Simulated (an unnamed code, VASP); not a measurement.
# One calculation of AlGa3As4, two programs

Contents of INCAR:

```
SYSTEM = AlGa3As4
  PREC = Accurate
  ENCUT = 500
  EDIFF = 1E-6
  ISMEAR = -1
  SIGMA = 0.02
  LREAL = .False.
  LASPH = .True.
  NELM = 200
  ALGO = Normal
  ISIF = 2
  LWAVE = .False.
  LCHARG = .True.
  LNONCOLLINEAR = .True.
  MAGMOM = 0 0 0 0 0 0 0 0 0 0 0 0 0 0 0 0 0 0 0 0 0 0 0 0
  LORBIT = 11
  LSORBIT = .True.
  GGA_COMPAT = .False.
  LORBMOM = .True.
  GGA = PE
  LVHAR = .True.
  NBANDS = 80
  KPAR = 4
```

File KPOINTS:

```
regular mesh
0
Gamma
  6 4 4
  0 0 0
```

File POSCAR:

```
AlGa3As4
1.0
    4.0123053743      0.0000000000      0.0000000000
    0.0000000000      4.0103010711      5.6646705986
    0.0000000000     -4.0103010711      5.6646705986
Al Ga As
1 3 4
Direct
    0.0000000000      0.0004024272      0.0004024272
    0.5000000000      0.0003885069      0.4996264072
    0.5000000000      0.4996264072      0.0003885069
    0.0000000000      0.4996897300      0.4996897300
    0.5000000000      0.1246902150      0.1246902150
    0.0000000000      0.1247619215      0.6254947796
    0.0000000000      0.6254947796      0.1247619215
    0.5000000000      0.6249460126      0.6249460126
```

Input for the unnamed code:

```yaml
crystal:
  lattice:
    - [4.0123053743, 0.0, 0.0]
    - [0.0, 4.0103010711, 5.6646705986]
    - [0.0, -4.0103010711, 5.6646705986]
  atoms:
    - { symbol: Al, position: [0.0, 0.0004024272, 0.0004024272] }
    - { symbol: Ga, position: [0.5, 0.0003885069, 0.4996264072] }
    - { symbol: Ga, position: [0.5, 0.4996264072, 0.0003885069] }
    - { symbol: Ga, position: [0.0, 0.49968973, 0.49968973] }
    - { symbol: As, position: [0.5, 0.124690215, 0.124690215] }
    - { symbol: As, position: [0.0, 0.1247619215, 0.6254947796] }
    - { symbol: As, position: [0.0, 0.6254947796, 0.1247619215] }
    - { symbol: As, position: [0.5, 0.6249460126, 0.6249460126] }
kpoints:
  mp_grid: { grid: [6, 4, 4] }
  band_path:
    path:
      - [0.0, 0.0, 0.0]
      - [0.0, 0.5, 0.5]
      - [0.0, 0.6247018543, 0.3752981457]
      - [0.0, 0.3752981457, -0.3752981457]
      - [0.5, 0.0, 0.0]
      - [0.5, 0.3752981457, -0.3752981457]
      - [0.5, 0.6247018543, 0.3752981457]
      - [0.5, 0.5, 0.5]
      - [0.0, 0.5, 0.0]
    npoints: 1
hamiltonian:
  xc: pbe
scf:
  occupations: { method: fermi_dirac, width: 0.02 }
  n_extra_bands: 12
magnetization:
  noncollinear: true
  spin_orbit: true
output:
  forces: true
  stress: true
  eigenvalues: true
```

Alike in both runs: task single point; functional PBE; k mesh 6 × 4 × 4; occupations fermi-dirac, width 0.02 eV; non-collinear spin, spin-orbit coupling.

```csv
,VASP,unnamed code
version,VASP 6.6.1,unnamed code
potentials or method,"VASP PAW PBE potentials, release 64 (Al, Ga_d, As)","plane waves, PAW"
plane-wave cutoff (eV),500,420
valence electrons in the cell,62,102
```

```csv
,VASP,unnamed code,unnamed code less VASP
pressure (GPa),2.8,2.5,-0.26
rms of the force components (eV/Å),0.020,0.019,-0.0011
```

Atom by atom the forces differ by 0.001 eV/Å (rms over components). The functional is the same, so the differences come from potentials, cutoffs and numerics. VASP's potentials hold 62 valence electrons a cell and the unnamed code's 102, so a difference there can come from the potentials and not from the codes.

Cost of the runs:

|  | unnamed code | VASP |
| --- | --- | --- |
| wall time | 30 s | not given |
| run on | 4 threads | 4 cores (one MPI rank each) |
| processor | Intel Xeon 6975P-C (Granite Rapids) | virtual AMD Turin |
| launch command | `dft run input.yaml --threads 4 --pin off --max-ram 6451MiB --backend cpu --events-out ev --progress --plain --runs-dir out` | `mpirun -np 4 vasp_ncl > vasp.out` |

Each time is that of a single run on a host shared with other jobs, which can slow it. A run may also have computed things that aren't shown. The unnamed code was a development build.
